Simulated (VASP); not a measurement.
# Zn2CdO3 (P6_3/mmc) in VASP: further runs, part 2 of 2

VASP 6.6.1. Earlier steps stand in the parts before.

### 3 Single point, PBE, collinear spin, ferromagnetic start

This run uses another cell than the first one, of 11.83 Å³/atom.

Contents of INCAR:

```
SYSTEM = Zn2CdO3
ALGO = Normal ; EDIFF = 1E-6
ENCUT = 520 ; GGA = PE
ISIF = 2 ; ISMEAR = 0
ISPIN = 2 ; KPAR = 2
LASPH = .TRUE. ; LCHARG = .TRUE.
LORBIT = 11 ; LREAL = .FALSE.
LVHAR = .TRUE. ; LWAVE = .FALSE.
MAGMOM = 0 0 0 0 0 0 1 1 1 1 1 1 ; NBANDS = 70
NELM = 150 ; PREC = Accurate
SIGMA = 0.1
```

Contents of KPOINTS:

```
k-points
0
G
  6 6 4
  0 0 0
```

Contents of POSCAR:

```
Zn2CdO3
1.0
    5.2009691700      0.0000000000      0.0000000000
   -2.6004845900      4.5041714300      0.0000000000
    0.0000000000      0.0000000000      6.0614684100
Zn Cd O
4 2 6
Direct
    0.3333333300      0.6666666700      0.2500000000
    0.6666666700      0.3333333300      0.7500000000
    0.0000000000      0.0000000000      0.5000000000
    0.0000000000      0.0000000000      0.0000000000
    0.6666666700      0.3333333300      0.2500000000
    0.3333333300      0.6666666700      0.7500000000
    0.8096315900      0.6192631700      0.2500000000
    0.1903684100      0.3807368300      0.7500000000
    0.1903684100      0.8096315900      0.7500000000
    0.3807368300      0.1903684100      0.2500000000
    0.8096315900      0.1903684100      0.2500000000
    0.6192631700      0.8096315900      0.7500000000
```

Potentials or basis: VASP PAW PBE potentials, release 64 (Zn, Cd, O).

Run with:

```sh
$ cat potpaw_PBE.64/Zn/POTCAR potpaw_PBE.64/Cd/POTCAR potpaw_PBE.64/O/POTCAR > POTCAR
$ mpirun -np 2 vasp_std > vasp.out
```

OUTCAR:

```text
SYSTEM = Zn2CdO3
   EDIFF = 1E-6
   ENCUT = 520
   GGA = PE
   ISIF = 2
   ISMEAR = 0
   ISPIN = 2
   LASPH = .TRUE.
   LORBIT = 11
   LREAL = .FALSE.
   NELM = 150
   PREC = Accurate

 ion  position               nearest neighbor table
   1  0.333  0.667  0.250-   5 3.00   5 3.00   5 3.00   6 3.03   6 3.03
   2  0.667  0.333  0.750-   6 3.00   6 3.00   6 3.00   5 3.03   5 3.03
   3  0.000  0.000  0.500-   9 2.29  11 2.29  10 2.29  12 2.29   7 2.29   8 2.29   4 3.03   4 3.03
                             6 3.36   5 3.36   5 3.36   6 3.36   5 3.36   6 3.36
   4  0.000  0.000  0.000-   9 2.29  11 2.29  10 2.29  12 2.29   7 2.29   8 2.29   3 3.03   3 3.03
                             6 3.36   5 3.36   5 3.36   6 3.36   5 3.36   6 3.36
   5  0.667  0.333  0.250-  10 1.29  11 1.29   7 1.29   1 3.00   1 3.00   1 3.00   2 3.03   2 3.03
                             4 3.36   3 3.36   3 3.36   4 3.36   4 3.36   3 3.36
   6  0.333  0.667  0.750-  12 1.29   9 1.29   8 1.29   2 3.00   2 3.00   2 3.00   1 3.03   1 3.03
                             4 3.36   3 3.36   3 3.36   4 3.36   4 3.36   3 3.36
   7  0.810  0.619  0.250-   5 1.29   4 2.29   3 2.29
   8  0.190  0.381  0.750-   6 1.29   4 2.29   3 2.29
   9  0.190  0.810  0.750-   6 1.29   4 2.29   3 2.29
  10  0.381  0.190  0.250-   5 1.29   4 2.29   3 2.29
  11  0.810  0.190  0.250-   5 1.29   4 2.29   3 2.29
  12  0.619  0.810  0.750-   6 1.29   4 2.29   3 2.29

 -----------------------------------------------------------------------------
|                                                                             |
|           W    W    AA    RRRRR   N    N  II  N    N   GGGG   !!!           |
|           W    W   A  A   R    R  NN   N  II  NN   N  G    G  !!!           |
|           W    W  A    A  R    R  N N  N  II  N N  N  G       !!!           |
|           W WW W  AAAAAA  RRRRR   N  N N  II  N  N N  G  GGG   !            |
|           WW  WW  A    A  R   R   N   NN  II  N   NN  G    G                |
|           W    W  A    A  R    R  N    N  II  N    N   GGGG   !!!           |
|                                                                             |
|     The distance between some ions is very small. Please check the          |
|     nearest-neighbor list in the OUTCAR file.                               |
|     I HOPE YOU KNOW WHAT YOU ARE DOING!                                     |
|                                                                             |
 -----------------------------------------------------------------------------

  LATTYP: Found a hexagonal cell.
 ALAT       =     5.2009691700
 C/A-ratio  =     1.1654497867

  Lattice vectors:

 A1 = (   5.2009691700,   0.0000000000,   0.0000000000)
 A2 = (  -2.6004845900,   4.5041714300,   0.0000000000)
 A3 = (   0.0000000000,   0.0000000000,   6.0614684100)

Analysis of symmetry for initial positions (statically):
=====================================================================
 Subroutine PRICEL returns:
 Original cell was already a primitive cell.

 Routine SETGRP: Setting up the symmetry group for a
 hexagonal supercell.

 Subroutine GETGRP returns: Found 24 space group operations
 (whereof 12 operations were pure point group operations)
 out of a pool of 24 trial point group operations.

The static configuration has the point symmetry D_3d.
 The point group associated with its full space group is D_6h.

Analysis of symmetry for dynamics (positions and initial velocities):
=====================================================================
 Subroutine PRICEL returns:
 Original cell was already a primitive cell.

 Routine SETGRP: Setting up the symmetry group for a
 hexagonal supercell.

[... 171 lines left out ...]
 maximum number of plane-waves:      3851
 NGX is ok and might be reduce to    40

 number of electron     108.0000015 magnetization      -0.0115390

 number of electron     108.0000015 magnetization       0.0105384

 Free energy of the ion-electron system (eV)
  ---------------------------------------------------
  ext. energy  EPLUGINS =         0.00000000
  ---------------------------------------------------
  free energy    TOTEN  =        76.17687747 eV

  energy without entropy =       76.20074094  energy(sigma->0) =       76.18880921

 E-fermi :   5.9162     XC(G=0): -11.2850

 val. band max:        5.8930316583   @ k =   0.1667   0.1667   0.0000
 cond. band min:       5.9373528643   @ k =   0.1667   0.1667   0.0000
 fundamental gap:      0.0443212060
 Fermi energy:         5.9161921222

 spin component 1

 k-point     1 :       0.0000    0.0000    0.0000
  band No.  band energies     occupation
      1     -22.0769      1.00000
      2     -22.0769      1.00000
      3     -22.0571      1.00000
      4     -22.0571      1.00000
      5     -21.9172      1.00000
      6     -21.8493      1.00000
[... 1438 lines left out ...]
     65      10.8019      0.00000
     66      10.8019      0.00000
 Fermi energy:         5.9161921222

 spin component 2

 k-point     1 :       0.0000    0.0000    0.0000
  band No.  band energies     occupation
      1     -22.0765      1.00000
      2     -22.0765      1.00000
      3     -22.0567      1.00000
      4     -22.0567      1.00000
      5     -21.9166      1.00000
      6     -21.8488      1.00000
[... 1438 lines left out ...]
     65      10.8045      0.00000
     66      10.8045      0.00000
 [bands above 66 left out]

------------------------ aborting loop because EDIFF is reached ----------------------------------------

  FORCE on cell =-STRESS in cart. coord.  units (eV):
  Direction    XX          YY          ZZ          XY          YZ          ZX
  --------------------------------------------------------------------------------------
  -------------------------------------------------------------------------------------
  Total      380.5615456    380.5615463     14.0497662     -0.0000004      0.0000000      0.0000000
  in kB     4293.9644798   4293.9644883    158.5267818     -0.0000048      0.0000000      0.0000000
  external PRESSURE =    2915.4852500 kB  Pullay stress =       0.0000000 kB

 VOLUME and BASIS-vectors are now :
 -----------------------------------------------------------------------------
  energy-cutoff  :      520.00
  volume of cell :      142.00
      direct lattice vectors                 reciprocal lattice vectors
     5.200969170  0.000000000  0.000000000     0.192271857  0.111008208  0.000000000
    -2.600484590  4.504171430  0.000000000     0.000000000  0.222016416  0.000000000
     0.000000000  0.000000000  6.061468410     0.000000000  0.000000000  0.164976526

 POSITION                                       TOTAL-FORCE (eV/Angst)
 -----------------------------------------------------------------------------------
     -0.00000      3.00278      1.51537         0.000000     -0.000000      0.000000
      2.60048      1.50139      4.54610         0.000000     -0.000000      0.000000
      0.00000      0.00000      3.03073         0.000000     -0.000000      0.000000
      0.00000      0.00000      0.00000         0.000000     -0.000000      0.000000
      2.60048      1.50139      1.51537         0.000000     -0.000000      0.000000
     -0.00000      3.00278      4.54610         0.000000     -0.000000      0.000000
      2.60048      2.78927      1.51537        -0.000000     91.672648      0.000000
     -0.00000      1.71490      4.54610         0.000000    -91.672648      0.000000
     -1.11533      3.64672      4.54610       -79.390842     45.836324     -0.000000
      1.48515      0.85745      1.51537       -79.390842    -45.836324     -0.000000
      3.71582      0.85745      1.51537        79.390842    -45.836324      0.000000
      1.11533      3.64672      4.54610        79.390842     45.836324      0.000000
 -----------------------------------------------------------------------------------
    total drift:                               -0.000039      0.000023      0.000000

  FREE ENERGIE OF THE ION-ELECTRON SYSTEM (eV)
  ---------------------------------------------------
  free  energy   TOTEN  =        76.1768774678 eV

  energy  without entropy=       76.2007409433  energy(sigma->0) =       76.18880921

 total charge

# of ion       s       p       d       tot
------------------------------------------
    1        0.907   0.142   9.743  10.793
    2        0.907   0.142   9.743  10.793
    3        0.611   0.262   9.804  10.678
    4        0.611   0.262   9.804  10.678
    5        1.346   2.248  11.056  14.650
    6        1.346   2.248  11.056  14.650
    7        1.659   3.746   0.000   5.405
    8        1.659   3.746   0.000   5.405
    9        1.659   3.746   0.000   5.405
   10        1.659   3.746   0.000   5.405
   11        1.659   3.746   0.000   5.405
   12        1.659   3.746   0.000   5.405
--------------------------------------------------
tot         15.683  27.783  61.206 104.672

 magnetization (x)

# of ion       s       p       d       tot
------------------------------------------
    1       -0.000   0.001  -0.000   0.001
    2       -0.000   0.001  -0.000   0.001
    3        0.000   0.000  -0.000   0.000
    4        0.000   0.000  -0.000   0.000
    5       -0.000  -0.000   0.000   0.000
    6       -0.000  -0.000   0.000   0.000
    7        0.000   0.000   0.000   0.000
    8        0.000   0.000   0.000   0.000
    9        0.000   0.000   0.000   0.000
   10        0.000   0.000   0.000   0.000
   11        0.000   0.000   0.000   0.000
   12        0.000   0.000   0.000   0.000
--------------------------------------------------
tot          0.000   0.003  -0.000   0.003
```

It took 3.6 min on 2 MPI ranks of Intel Xeon Platinum 8488C (Sapphire Rapids), shared host; peak memory 0.5 GiB.

What came out:

```
Free energy                                           : 76.1769 eV
Pressure                                              : 291.5 GPa
Largest force                                         : 91.673 eV/Å
Band gap on the k mesh                                : zero (filled and empty bands overlap)
Net moment                                            : 0.01 μB per cell
Valence electrons inside the program's atomic spheres : Zn 10.79, 10.68 (each value once); Cd 14.65; O 5.41
```

Forces on the atoms (eV/Å):
```
Zn    0.000   0.000   0.000
Zn    0.000   0.000   0.000
Zn    0.000   0.000   0.000
Zn    0.000   0.000   0.000
Cd    0.000   0.000   0.000
Cd    0.000   0.000   0.000
O     0.000  91.673   0.000
O     0.000 -91.673   0.000
O   -79.391  45.836   0.000
O   -79.391 -45.836   0.000
O    79.391 -45.836   0.000
O    79.391  45.836   0.000
```

Levels at points of the mesh, in eV from the Fermi level:
Spin up:
```tsv
k point	band 51	band 52	band 53	band 54	band 55	band 56	band 57	band 58
(0.00, 0.00, 0.00)	-3.82	-3.10	-0.08	0.49	0.49	0.79	0.79	0.90
(0.50, 0.00, 0.00)	-3.82	-3.67	-0.64	-0.23	0.08	0.08	0.52	0.61
(0.00, 0.00, 0.50)	-3.90	-3.90	-0.50	-0.50	0.67	0.67	0.67	0.67
(0.50, 0.00, 0.50)	-3.57	-3.57	-0.81	-0.81	0.31	0.31	0.43	0.43
```
Spin down:
| k point | band 50 | band 51 | band 52 | band 53 | band 54 | band 55 | band 56 | band 57 | band 58 | band 59 |
| --- | --- | --- | --- | --- | --- | --- | --- | --- | --- | --- |
| (0.00, 0.00, 0.00) | -3.82 | -3.82 | -3.10 | -0.08 | 0.49 | 0.49 | 0.79 | 0.79 | 0.90 | 0.99 |
| (0.50, 0.00, 0.00) | -3.84 | -3.82 | -3.67 | -0.64 | -0.23 | 0.08 | 0.09 | 0.52 | 0.61 | 0.69 |
| (0.00, 0.00, 0.50) | -4.35 | -3.90 | -3.90 | -0.50 | -0.50 | 0.67 | 0.67 | 0.67 | 0.67 | 3.37 |
| (0.50, 0.00, 0.50) | -4.40 | -3.57 | -3.57 | -0.81 | -0.81 | 0.32 | 0.32 | 0.43 | 0.43 | 1.89 |

Caveat: atoms lie so close that the PAW spheres overlap strongly, which falsifies energies and pressures; the stress differs along the axes, from 16 to 429 GPa; semilocal functionals underestimate gaps, and a narrow one can read as zero; forces of over 1 eV/Å act on the atoms, so gaps and moduli don't describe the material at rest.

The gap in the log of VASP goes by the Fermi energy; the results here count the filled bands.